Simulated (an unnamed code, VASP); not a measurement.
# One calculation of YN, two programs

POSCAR

```
YN
1.0
    0.0417883871      2.6755102630      2.6755102630
    2.6755102630      0.0417883871      2.6755102630
    2.6755102630      2.6755102630      0.0417883871
Y N
1 1
Direct
    0.0009866917      0.0009866917      0.0009866917
    0.2490133083      0.2490133083      0.2490133083
```

File INCAR.step1:

```
SYSTEM = YN
PREC = Accurate
ENCUT = 520
EDIFF = 1E-5
ISMEAR = 0
SIGMA = 0.01
LREAL = .False.
LASPH = .True.
NELM = 100
ALGO = Normal
ISIF = 2
LWAVE = .True.
LCHARG = .False.
GGA = PE
NBANDS = 15
```

Contents of INCAR.step2:

```
SYSTEM = YN
PREC = Accurate
ENCUT = 520
EDIFF = 1E-6
ISMEAR = 0
SIGMA = 0.01
LREAL = .False.
LASPH = .True.
NELM = 100
ALGO = Normal
ISIF = 2
LWAVE = .False.
LCHARG = .False.
GGA = PE
LHFCALC = .True.
HFSCREEN = 0.2079
PRECFOCK = Normal
ISTART = 1
NBANDS = 15
```

The input KPOINTS:

```
regular mesh
0
Gamma
  6 6 6
  0 0 0
```

Input for the unnamed code:

```yaml
crystal:
  lattice:
    - [0.0417883871, 2.675510263, 2.675510263]
    - [2.675510263, 0.0417883871, 2.675510263]
    - [2.675510263, 2.675510263, 0.0417883871]
  atoms:
    - { symbol: "Y", position: [0.0009866917, 0.0009866917, 0.0009866917] }
    - { symbol: "N", position: [0.2490133083, 0.2490133083, 0.2490133083] }
kpoints:
  mp_grid: { grid: [6, 6, 6] }
  band_path:
    path:
      - [0.0, 0.0, 0.0]
      - [-0.5, -0.5, 0.0]
      - [-0.375, -0.375, 0.25]
      - [-0.375, 0.0, 0.375]
      - [0.0, 0.0, 0.5]
      - [-0.5, -0.25, 0.25]
    npoints: 1
hamiltonian:
  xc: hse06
scf:
  occupations: { method: fixed }
  n_extra_bands: 4
output:
  forces: true
  stress: true
  eigenvalues: true
```

Change from the starting cell: shear_111 strain +2.4%.

Alike in both runs: task single point; functional HSE06; k mesh 6 × 6 × 6; no spin polarisation.

```csv
,VASP,unnamed code
version,VASP 6.6.1,unnamed code
potentials or method,"VASP PAW PBE potentials, release 64 (Y_sv, N)","plane waves, PAW"
plane-wave cutoff (eV),520,420
occupations,"gaussian, width 0.01 eV",fixed
valence electrons in the cell,16,16
```

The unnamed code gave:

```
gap on the k mesh at the Fermi level (eV)                     : 2.99
pressure (GPa)                                                : -3.6
traceless stress, the component that is largest in VASP (GPa) : -0.95
rms of the force components (eV/Å)                            : 0.006
```

Estimate VASP's values.

gap on the k mesh at the Fermi level (eV): 2.98; pressure (GPa): -3.8; traceless stress, the component that is largest in VASP (GPa): -0.95; rms of the force components (eV/Å): 0.006.

Atom by atom the forces differ by 0.000 eV/Å (rms over components). The unnamed code's warnings: stress exchange threshold loose, stress scf threshold loose.
